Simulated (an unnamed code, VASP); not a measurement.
## Si in VASP and in the unnamed code

File INCAR:

```
PREC = Accurate ; ENCUT = 600
EDIFF = 1E-6 ; ISMEAR = -1
SIGMA = 0.15 ; LREAL = False
LASPH = True ; NELM = 80
ALGO = Normal ; ISIF = 3
LWAVE = False ; LCHARG = False
GGA = PE ; IBRION = 2
NSW = 80 ; EDIFFG = -0.01
```

KPOINTS

```
regular mesh
0
Gamma
  22 22 22
```

File POSCAR:

```
Si
1.0
    0.0000000000      1.6700000000      1.6700000000
    1.6700000000      0.0000000000      1.6700000000
    1.6700000000      1.6700000000      0.0000000000
Si
1
Direct
    0.0000000000      0.0000000000      0.0000000000
```

Input for the unnamed code:

```yaml
crystal:
  lattice:
    - [0.0, 1.67, 1.67]
    - [1.67, 0.0, 1.67]
    - [1.67, 1.67, 0.0]
  atoms:
    - { symbol: Si, position: [0.0, 0.0, 0.0] }
basis:
  ecutwfc: 517.016338673772
kpoints:
  mp_grid:
    grid: [22, 22, 22]
hamiltonian:
  xc: pbe
scf:
  occupations:
    method: fermi_dirac
    width: 0.15
relax:
  cell: {}
```

Alike in both runs: task relaxation of cell and atoms; functional PBE; k mesh 22 × 22 × 22; occupations fermi-dirac, width 0.15 eV; no spin polarisation.

|  | VASP | unnamed code |
| --- | --- | --- |
| version | VASP 6.6.1 | unnamed code |
| potentials or method | VASP PAW PBE potentials, release 64 (Si), cutoff 600 eV | plane waves, PAW |
| valence electrons in the cell | 4 | 4 |

|  | VASP | unnamed code | unnamed code less VASP |
| --- | --- | --- | --- |
| relaxed volume (Å³/atom) | 14.48 | 14.48 | +0.003 |
| relaxed length of the cell vector where the two differ most in proportion (Å) | 2.736 | 2.736 | +0.0002 |

Noted on VASP's run: the volume moved by over 15 %.
